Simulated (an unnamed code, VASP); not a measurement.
GaN in VASP and in the unnamed code

INCAR

```
SYSTEM = GaN
  ALGO = Normal
  EDIFF = 1E-6
  ENCUT = 1330
  GGA = CA
  GGA_COMPAT = .FALSE.
  ISIF = 2
  ISMEAR = 0
  LASPH = .TRUE.
  LCHARG = .FALSE.
  LREAL = .FALSE.
  LWAVE = .FALSE.
  NBANDS = 26
  NELM = 120
  PREC = Accurate
  SIGMA = 0.05
```

The input KPOINTS:

```
k-points
0
G
  12 12 6
  0 0 0
```

File POSCAR:

```
GaN
1.0
    3.1516808476      0.0000000000      0.0000000000
   -1.5758404238      2.7294356786      0.0000000000
    0.0000000000      0.0000000000      5.1383140418
Ga N
2 2
Direct
    0.3333333333      0.6666666667      0.9992962937
    0.6666666667      0.3333333333      0.4992962937
    0.3333333333      0.6666666667      0.3757037063
    0.6666666667      0.3333333333      0.8757037063
```

Input for the unnamed code:

```yaml
crystal:
  lattice:
    - [3.1516808476, 0.0, 0.0]
    - [-1.5758404238, 2.7294356786, 0.0]
    - [0.0, 0.0, 5.1383140418]
  atoms:
    - { symbol: Ga, position: [0.3333333333, 0.6666666667, 0.9992962937] }
    - { symbol: Ga, position: [0.6666666667, 0.3333333333, 0.4992962937] }
    - { symbol: "N", position: [0.3333333333, 0.6666666667, 0.3757037063] }
    - { symbol: "N", position: [0.6666666667, 0.3333333333, 0.8757037063] }
basis:
  ecutwfc: 520.0
kpoints:
  mp_grid: { grid: [12, 12, 6] }
hamiltonian:
  xc: lda
  pseudopotentials: { kind: paw }
scf:
  occupations: { method: gaussian, width: 0.05 }
output:
  forces: true
  stress: true
  eigenvalues: true
```

Alike in both runs: task single point; functional LDA; k mesh 12 × 12 × 6; occupations gaussian, width 0.05 eV; no spin polarisation.

|  | VASP | unnamed code |
| --- | --- | --- |
| version | VASP 6.6.1 | unnamed code |
| potentials or method | VASP PAW LDA potentials, release 64 (Ga_d, N_h) | scalar-relativistic, plane waves, PAW |
| plane-wave cutoff (eV) | 1330 | 520 |
| valence electrons in the cell | 36 | 36 |

```csv
,VASP,unnamed code,unnamed code less VASP
gap on the k mesh at the Fermi level (eV),2.15,2.13,-0.015
least direct gap on the mesh (eV),2.15,2.13,-0.015
pressure (GPa),1.2,0.0,-1.20
```

LDA's correlation is that of Perdew and Zunger in VASP and of Perdew and Wang (1992) in the unnamed code.

Run times:

|  | VASP | unnamed code |
| --- | --- | --- |
| wall time | not given | 19 s |
| run on | 1 core | 1 thread |
| processor | Intel Xeon Platinum 8375C (Ice Lake) | Arm Neoverse N1 |
| launch command | `mpirun -np 1 vasp_std > vasp.out` | `dft run input.yaml --threads 1 --pin off --max-ram 2048MiB --backend cpu --events-out ev --progress --plain --runs-dir out` |

Each time is that of a single run on a host shared with other jobs, which can slow it. A time includes anything else that the run computed. The unnamed code was a development build.
